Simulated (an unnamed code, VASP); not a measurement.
This is a calculation of BaO for the unnamed code.

File input.yaml:

```yaml
crystal:
  lattice:
    - [0.0, 2.7861883605, 2.7861883605]
    - [2.7861883605, 0.0, 2.7861883605]
    - [2.7861883605, 2.7861883605, 0.0]
  atoms:
    - { symbol: Ba, position: [0.0, 0.0, 0.0] }
    - { symbol: O, position: [0.5, 0.5, 0.5] }
kpoints:
  mp_grid: { grid: [8, 8, 8] }
scf:
  occupations: { method: fermi_dirac, width: 0.05 }
hamiltonian:
  xc: pbe
  pseudopotentials: { kind: all_electron, lapw: { basis_error: 0.0005 } }
output:
  forces: true
  stress: true
  eigenvalues: true
```

Potentials or basis: all-electron LAPW, scalar-relativistic.

Command:

```bash
$ dft run input.yaml --threads 1 --pin off --max-ram 3072MiB --backend cpu --events-out ev --progress --plain --runs-dir out
```

Q: Translate it to VASP 6.6.1. Potentials there: VASP PAW PBE potentials, release 64 (Ba_sv, O).

A: As run (the cutoff follows the program's own potentials):

File INCAR:

```
SYSTEM = BaO
ALGO = Normal
EDIFF = 1E-6
ENCUT = 600
GGA = PE
GGA_COMPAT = .FALSE.
ISIF = 2
ISMEAR = -1
LASPH = .TRUE.
LCHARG = .TRUE.
LELF = .TRUE.
LREAL = .FALSE.
LVHAR = .TRUE.
LWAVE = .FALSE.
NBANDS = 15
NELM = 120
PREC = Accurate
SIGMA = 0.05
```

KPOINTS

```
k-points
0
G
  8 8 8
  0 0 0
```

POSCAR

```
BaO
1.0
    0.0000000000      2.7861883605      2.7861883605
    2.7861883605      0.0000000000      2.7861883605
    2.7861883605      2.7861883605      0.0000000000
Ba O
1 1
Direct
    0.0000000000      0.0000000000      0.0000000000
    0.5000000000      0.5000000000      0.5000000000
```

Potentials or basis: VASP PAW PBE potentials, release 64 (Ba_sv, O).

Command:

```bash
$ cat potpaw_PBE.64/Ba_sv/POTCAR potpaw_PBE.64/O/POTCAR > POTCAR
$ mpirun -np 1 vasp_std > vasp.out
```

Both were run:

|  | VASP | unnamed code | unnamed code less VASP |
| --- | --- | --- | --- |
| gap on the k mesh at the Fermi level (eV) | 2.04 | 2.10 | +0.063 |
| least direct gap on the mesh (eV) | 2.04 | 2.10 | +0.063 |
| pressure (GPa) | 1.6 | 0.1 | -1.51 |

The unnamed code ran all-electron here, and VASP with PAW potentials.

Spin-orbit coupling is off throughout.

Run times:

- unnamed code: 6.8 s of wall time on 1 thread of an Arm Neoverse V1, started by `dft run input.yaml --threads 1 --pin off --max-ram 3072MiB --backend cpu --events-out ev --progress --plain --runs-dir out`.

Each time is that of a single run on a shared host, so it is rough. A time includes anything else that the run computed. The unnamed code was a development build.
